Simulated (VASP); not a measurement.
# Sn5As3 (Pm-3m) in VASP: single point with PBE

Aim: the single point of Sn5As3 with PBE.

All numbers are computed with VASP 6.6.1; they aren't measurements. Logs are shortened: lines on timing, memory, paths and dates and some standing lists are left out, and cuts for length are marked.

### Step 1. The cell of the first run

It takes space group Pm-3m (No. 221, cubic). The conventional cell has a = 5.934 Å, b = 5.934 Å, c = 5.934 Å, α = 90.00°, β = 90.00°, γ = 90.00°. Within 3.9 Å of Sn (site symmetry 4/mmm) lie 2 Sn at 2.97 Å and 4 As at 2.97 Å. Sn (site symmetry m-3m) has 6 Sn at 2.97 Å within 3.9 Å. Sn (site symmetry m-3m) has 6 As at 2.97 Å within 3.9 Å. As (site symmetry 4/mmm) has 6 Sn at 2.97 Å within 3.9 Å.

The cell was generated, and may not be a known phase.

### Step 2. Single point, PBE

INCAR reads:

```
SYSTEM = Sn5As3
ALGO = Normal ; EDIFF = 1E-6
ENCUT = 500 ; GGA = PE
GGA_COMPAT = .FALSE. ; ISIF = 2
ISMEAR = 0 ; LASPH = .TRUE.
LCHARG = .FALSE. ; LREAL = .FALSE.
LWAVE = .FALSE. ; NBANDS = 52
NELM = 120 ; PREC = Accurate
SIGMA = 0.2
```

KPOINTS reads:

```
k-points
0
G
  3 3 3
  0 0 0
```

POSCAR reads:

```
Sn5As3
1.0
    5.9338266223      0.0000000000      0.0000000000
    0.0000000000      5.9338266223      0.0000000000
    0.0000000000      0.0000000000      5.9338266223
Sn As
5 3
Direct
    0.0000000000      0.5000000000      0.5000000000
    0.5000000000      0.0000000000      0.5000000000
    0.5000000000      0.5000000000      0.0000000000
    0.5000000000      0.5000000000      0.5000000000
    0.0000000000      0.0000000000      0.0000000000
    0.5000000000      0.0000000000      0.0000000000
    0.0000000000      0.5000000000      0.0000000000
    0.0000000000      0.0000000000      0.5000000000
```

Potentials or basis: VASP PAW PBE potentials, release 64 (Sn_d, As).

On the command line:

```console
$ cat potpaw_PBE.64/Sn_d/POTCAR potpaw_PBE.64/As/POTCAR > POTCAR
$ mpirun -np 1 vasp_std > vasp.out
```

OUTCAR:

```text
SYSTEM = Sn5As3
   EDIFF = 1E-6
   ENCUT = 500
   GGA = PE
   ISIF = 2
   ISMEAR = 0
   LASPH = .TRUE.
   LREAL = .FALSE.
   NELM = 120
   PREC = Accurate

 ion  position               nearest neighbor table
   1  0.000  0.500  0.500-   4 2.97   7 2.97   8 2.97   7 2.97   8 2.97   4 2.97
   2  0.500  0.000  0.500-   4 2.97   6 2.97   8 2.97   6 2.97   4 2.97   8 2.97
   3  0.500  0.500  0.000-   4 2.97   6 2.97   7 2.97   4 2.97   6 2.97   7 2.97
   4  0.500  0.500  0.500-   1 2.97   2 2.97   3 2.97   3 2.97   2 2.97   1 2.97
   5  0.000  0.000  0.000-   6 2.97   7 2.97   8 2.97   8 2.97   7 2.97   6 2.97
   6  0.500  0.000  0.000-   2 2.97   3 2.97   5 2.97   2 2.97   3 2.97   5 2.97
   7  0.000  0.500  0.000-   1 2.97   3 2.97   5 2.97   1 2.97   5 2.97   3 2.97
   8  0.000  0.000  0.500-   1 2.97   2 2.97   5 2.97   5 2.97   1 2.97   2 2.97

  LATTYP: Found a simple cubic cell.
 ALAT       =     5.9338266223

  Lattice vectors:

 A1 = (   5.9338266223,   0.0000000000,   0.0000000000)
 A2 = (   0.0000000000,   5.9338266223,   0.0000000000)
 A3 = (   0.0000000000,   0.0000000000,   5.9338266223)

Analysis of symmetry for initial positions (statically):
=====================================================================
 Subroutine PRICEL returns:
 Original cell was already a primitive cell.

 Routine SETGRP: Setting up the symmetry group for a
 simple cubic supercell.

 Subroutine GETGRP returns: Found 48 space group operations
 (whereof 48 operations were pure point group operations)
 out of a pool of 48 trial point group operations.

The static configuration has the point symmetry O_h .

Analysis of symmetry for dynamics (positions and initial velocities):
=====================================================================
 Subroutine PRICEL returns:
 Original cell was already a primitive cell.

 Routine SETGRP: Setting up the symmetry group for a
 simple cubic supercell.

 Subroutine GETGRP returns: Found 48 space group operations
 (whereof 48 operations were pure point group operations)
 out of a pool of 48 trial point group operations.

The dynamic configuration has the point symmetry O_h .

 Subroutine INISYM returns: Found 48 space group operations
 (whereof 48 operations are pure point group operations),
 and found     1 'primitive' translations

[... 86 lines left out ...]
   LREAL  =      F    real-space projection
   EDIFFG = 0.1E-04   stopping-criterion for IOM
   NSW    =      0    number of steps for IOM
   IBRION =     -1    ionic relax: 0-MD 1-quasi-New 2-CG
   NFREE  =      0    steps in history (QN), initial steepest desc. (CG)
   ISIF   =      2    stress and relaxation
   ISYM   =      2    0-nonsym 1-usesym 2-fastsym
   POTIM  = 0.5000    time-step for ionic-motion
   TEBEG  =    0.0;   TEEND  =   0.0 temperature during run
   PSTRESS=    0.0 pullay stress
   NELECT =      85.0000    total number of electrons
   NUPDOWN=      -1.0000    fix difference up-down
   EMIN   =  10.00;   EMAX   =-10.00  energy-range for DOS
   EFERMI =   0.00;   METHOD = LEGACY
   ISMEAR =     0;   SIGMA  =   0.20  broadening in eV -4-tet -1-fermi 0-gaus
   EFERMI_NEDOS =   21; number of points for ismear=-14 and -15
   IALGO  =     38    algorithm
   IMIX   =      4    mixing-type and parameters
     AMIX     =   0.40;   BMIX     =  1.00
     AMIX_MAG =   1.60;   BMIX_MAG =  1.00
  volume/ion in A,a.u.               =      26.12       176.24
  Fermi-wavevector in a.u.,A,eV,Ry     =   1.213053  2.292337 20.020926  1.471497
  Thomas-Fermi vector in A             =   2.348517
   LORBIT       =      0    0 simple, 1 ext, 2 COOP (PROOUT), +10 PAW based schemes
   GGA     = PE    functional components
   LHFCALC =     F    Hartree Fock is set to
   AEXX    =    0.0000 exact exchange contribution
   IVDW    =     0    specifies the selected vdW correction
   LEPSILON=     F    determine dielectric tensor
   LRPA    =     F    only Hartree local field effects (RPA)
 non-spin polarized calculation
 Gauss-broadening in eV      SIGMA  =   0.20
  energy-cutoff  :      500.00
  volume of cell :      208.93
 maximum number of plane-waves:      5377
 NGX is ok and might be reduce to    48

 number of electron      84.9999954 magnetization

 Free energy of the ion-electron system (eV)
  ---------------------------------------------------
  ext. energy  EPLUGINS =         0.00000000
  ---------------------------------------------------
  free energy    TOTEN  =       -33.09204183 eV

  energy without entropy =      -32.91270340  energy(sigma->0) =      -33.00237261

 E-fermi :   6.2308     XC(G=0):  -9.9881

 val. band max:        6.1898064998   @ k =   0.3333   0.0000   0.0000
 cond. band min:       6.2466601559   @ k =   0.3333   0.3333   0.3333
 fundamental gap:      0.0568536561
 Fermi energy:         6.2308034018

 k-point     1 :       0.0000    0.0000    0.0000
  band No.  band energies     occupation
      1     -15.3942      2.00000
      2     -15.3942      2.00000
      3     -15.2370      2.00000
      4     -15.2370      2.00000
      5     -15.2370      2.00000
      6     -15.1119      2.00000
[... 209 lines left out ...]
     51       9.4070      0.00000
     52       9.6284      0.00000

------------------------ aborting loop because EDIFF is reached ----------------------------------------

  FORCE on cell =-STRESS in cart. coord.  units (eV):
  Direction    XX          YY          ZZ          XY          YZ          ZX
  --------------------------------------------------------------------------------------
  -------------------------------------------------------------------------------------
  Total       -0.3645299     -0.3645299     -0.3645299      0.0000000     -0.0000000      0.0000000
  in kB       -2.7953693     -2.7953693     -2.7953693      0.0000000     -0.0000000      0.0000000
  external PRESSURE =      -2.7953693 kB  Pullay stress =       0.0000000 kB

 VOLUME and BASIS-vectors are now :
 -----------------------------------------------------------------------------
  energy-cutoff  :      500.00
  volume of cell :      208.93
      direct lattice vectors                 reciprocal lattice vectors
     5.933826622  0.000000000  0.000000000     0.168525315  0.000000000  0.000000000
     0.000000000  5.933826622  0.000000000     0.000000000  0.168525315  0.000000000
     0.000000000  0.000000000  5.933826622     0.000000000  0.000000000  0.168525315

 POSITION                                       TOTAL-FORCE (eV/Angst)
 -----------------------------------------------------------------------------------
      0.00000      2.96691      2.96691         0.000000      0.000000      0.000000
      2.96691      0.00000      2.96691         0.000000      0.000000      0.000000
      2.96691      2.96691      0.00000         0.000000      0.000000      0.000000
      2.96691      2.96691      2.96691         0.000000      0.000000      0.000000
      0.00000      0.00000      0.00000         0.000000      0.000000      0.000000
      2.96691      0.00000      0.00000         0.000000      0.000000      0.000000
      0.00000      2.96691      0.00000         0.000000      0.000000      0.000000
      0.00000      0.00000      2.96691         0.000000      0.000000      0.000000
 -----------------------------------------------------------------------------------
    total drift:                                0.000000      0.000000     -0.000000

  FREE ENERGIE OF THE ION-ELECTRON SYSTEM (eV)
  ---------------------------------------------------
  free  energy   TOTEN  =       -33.0920418265 eV

  energy  without entropy=      -32.9127033960  energy(sigma->0) =      -33.00237261
```

OSZICAR:

```text
N       E                     dE             d eps       ncg     rms          rms(c)
DAV:   1     0.923766051307E+03    0.92377E+03   -0.38907E+04   424   0.218E+03
DAV:   2     0.121564229579E+03   -0.80220E+03   -0.78720E+03   416   0.620E+02
DAV:   3    -0.221117983955E+02   -0.14368E+03   -0.13939E+03   460   0.211E+02
DAV:   4    -0.330135068460E+02   -0.10902E+02   -0.10586E+02   476   0.574E+01
DAV:   5    -0.334196258719E+02   -0.40612E+00   -0.40422E+00   544   0.109E+01    0.486E+00
DAV:   6    -0.330877493163E+02    0.33188E+00   -0.11752E+00   512   0.642E+00    0.292E+00
DAV:   7    -0.330885239811E+02   -0.77466E-03   -0.27045E-01   492   0.378E+00    0.146E+00
DAV:   8    -0.330904838954E+02   -0.19599E-02   -0.31184E-02   488   0.154E+00    0.485E-01
DAV:   9    -0.330917501783E+02   -0.12663E-02   -0.45660E-03   600   0.473E-01    0.109E-01
DAV:  10    -0.330919960577E+02   -0.24588E-03   -0.74983E-04   520   0.200E-01    0.420E-02
DAV:  11    -0.330920440856E+02   -0.48028E-04   -0.79431E-05   468   0.627E-02    0.119E-02
DAV:  12    -0.330920426085E+02    0.14771E-05   -0.88938E-06   368   0.214E-02    0.338E-03
DAV:  13    -0.330920418265E+02    0.78205E-06   -0.28430E-06   408   0.174E-02
   1 F= -.33092042E+02 E0= -.33002373E+02  d E =-.179338E+00
```

stdout:

```text
POSCAR found type information on POSCAR SnAs
 POSCAR found :  2 types and       8 ions
 scaLAPACK will be used
 LDA part: xc-table for (Slater+PW92), standard interpolation
 POSCAR, INCAR and KPOINTS ok, starting setup
 FFT: planning ... GRIDC
 FFT: planning ... GRID_SOFT
 FFT: planning ... GRID
 WAVECAR not read
 entering main loop
```

Run time: 40 s. Hardware: 1 thread of Intel Xeon 8481C, shared host; peak memory 0.33 GiB.

What came out:

```yaml
Free_energy: -33.0920 eV
Pressure: -0.3 GPa
Band_gap_on_the_k_mesh: zero (an odd number of electrons rules out a gap without spin polarisation)
```

Caveat: spin-orbit coupling is left out, which moves the levels of the heavy elements.

The gap in the log of VASP goes by the Fermi energy; the results here count the filled bands.